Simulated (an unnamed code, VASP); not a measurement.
**Zn in VASP and in the unnamed code**

File POSCAR:

```
Zn
1.0
    2.5781798238      0.0000000000      0.0000000000
   -1.2890899119      2.2327692229      0.0000000000
    0.0000000000      0.0000000000      9.6269860542
Zn
4
Direct
    0.0000000000      0.0000000000      1.0000000000
    0.0000000000      1.0000000000      0.5000000000
    0.3333333333      0.6666666667      0.2500000000
    0.6666666667      0.3333333333      0.7500000000
```

Contents of INCAR.step1:

```
  PREC = Accurate
  ENCUT = 520
  ISMEAR = -1
  SIGMA = 0.1
  LREAL = False
  LASPH = True
  NELM = 80
  NBANDS = 32
  GGA = PE
  ALGO = Normal
  EDIFF = 1E-4
  LWAVE = True
  LCHARG = False
```

Contents of INCAR.step2:

```
  PREC = Accurate
  ENCUT = 520
  EDIFF = 1E-6
  ISMEAR = -1
  SIGMA = 0.1
  LREAL = False
  LASPH = True
  NELM = 80
  ALGO = Normal
  ISIF = 2
  LWAVE = False
  LCHARG = False
  METAGGA = R2SCAN
  LMIXTAU = True
  NBANDS = 32
  ISTART = 1
```

Contents of KPOINTS:

```
regular mesh
0
Gamma
  16 16 4
```

Input for the unnamed code:

```yaml
crystal:
  lattice:
    - [2.5781798238, 0.0, 0.0]
    - [-1.2890899119, 2.2327692229, 0.0]
    - [0.0, 0.0, 9.6269860542]
  atoms:
    - { symbol: Zn, position: [0.0, 0.0, 1.0] }
    - { symbol: Zn, position: [0.0, 1.0, 0.5] }
    - { symbol: Zn, position: [0.3333333333, 0.6666666667, 0.25] }
    - { symbol: Zn, position: [0.6666666667, 0.3333333333, 0.75] }
hamiltonian:
  xc: r2scan
  pseudopotentials:
    kind: paw
    paw:
      Zn: "pseudopotentials/Zn.paw"
basis:
  ecutwfc: 500
  fft_grid_basis: typed
kpoints:
  mp_grid: { grid: [16, 16, 4], shift: [0, 0, 0] }
magnetization:
  spin_polarized: false
scf:
  occupations: { method: fermi_dirac, width: 0.1 }
  lower_state_search: "off"
output:
  stress: true
  write_density: true
  write_potential: true
  elf: true
  volumetric_format: npy
```

Alike in both runs: task single point; functional r2SCAN; k mesh 16 × 16 × 4; occupations fermi-dirac, width 0.1 eV; no spin polarisation.

|  | VASP | unnamed code |
| --- | --- | --- |
| version | VASP 6.6.1 | unnamed code |
| potentials or method | VASP PAW PBE potentials, release 64 (Zn) | plane waves (500 eV) with PAW, scalar-relativistic |
| plane-wave cutoff (eV) | 520 | 500 |
| valence electrons in the cell | 48 | 48 |

```tsv
	VASP	unnamed code	unnamed code less VASP
pressure (GPa)	4.6	4.1	-0.51
traceless stress, the component that is largest in VASP (GPa)	-1.73	-1.59	+0.142
```

VASP's potentials were made for PBE, not for r2SCAN. With one functional, cell and mesh, what is left measures potentials, basis and numerics.

Cost of the runs:

|  | VASP | unnamed code |
| --- | --- | --- |
| wall time | not given | 30 s |
| run on | 1 core | 1 thread |
| processor | Intel Xeon 6975P-C (Granite Rapids) | Intel Xeon Platinum 8259CL (Skylake/Cascade Lake) |
| launch command | `mpirun -np 1 vasp_std > vasp.out` | `dft run input.yaml --threads 1 --pin off --max-ram 3584MiB --backend cpu --events-out ev --progress --plain --runs-dir out` |

Each time is that of a single run on a host shared with other jobs, which can slow it. A time includes anything else that the run computed. The unnamed code was a development build. These times show the scale of the cost.
